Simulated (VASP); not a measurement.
Si3N: single point with PBE+D3(BJ)

System: Si3N, a slab with vacuum.

```xyz
8
Lattice="3.8155 0.0000 0.0000 -1.9078 3.3043 0.0000 0.0000 0.0000 25.7914" Properties=species:S:1:pos:R:3 pbc="T T T"
Si    1.9078    1.1014    4.0000
Si    0.0000    2.2029    4.7967
Si    0.0000    2.2029    7.1565
Si    1.9078    1.1014    7.9186
Si    1.9078    1.1014   10.3097
Si    0.0000    2.2029   10.9914
N     1.9078    3.3043   14.6914
N     1.9078    3.3043   15.7914
```

```json
{"Program": "VASP 6.6.1", "Task": "single point", "Functional": "PBE", "Dispersion": "D3(BJ)", "Potentials or basis": "VASP PAW PBE potentials, release 64 (Si, N)", "Cutoff": "520 eV", "k mesh": "9 × 9 × 1", "Occupations": "gaussian, width 0.05 eV", "Spin": "no spin polarisation", "Dipole correction": "yes", "Further INCAR settings": "ALGO = Normal; EDIFF = 1e-06; NBANDS = 27"}
```

```json
{"Largest force": "2.181 eV/Å", "Band gap on the k mesh": "zero (bands 17 and 18 overlap by 0.08 eV)", "Dispersion energy per atom": "-0.222 eV"}
```

Forces on the atoms (eV/Å):
```
Si   0.000  0.000  0.498
Si   0.000  0.000 -0.591
Si   0.000  0.000  0.116
Si   0.000  0.000 -0.004
Si   0.000  0.000  0.012
Si   0.000  0.000  0.010
N    0.000  0.000 -2.181
N    0.000  0.000  2.139
```

Levels at points of the mesh, in eV from the Fermi level:
| k point | band 13 | band 14 | band 15 | band 16 | band 17 | band 18 | band 19 | band 20 | band 21 | band 22 |
| --- | --- | --- | --- | --- | --- | --- | --- | --- | --- | --- |
| (0.00, 0.00, 0.00) | -0.73 | -0.65 | -0.65 | -0.02 | -0.02 | 0.83 | 1.48 | 2.55 | 2.55 | 2.64 |

It took 4.9 min on 1 thread of Intel(R) Xeon(R) 6975P-C (Granite Rapids), with other jobs on the host, peak memory 0.4 GiB.

Caveat: the standard files for N, O and F lose accuracy on very short bonds.
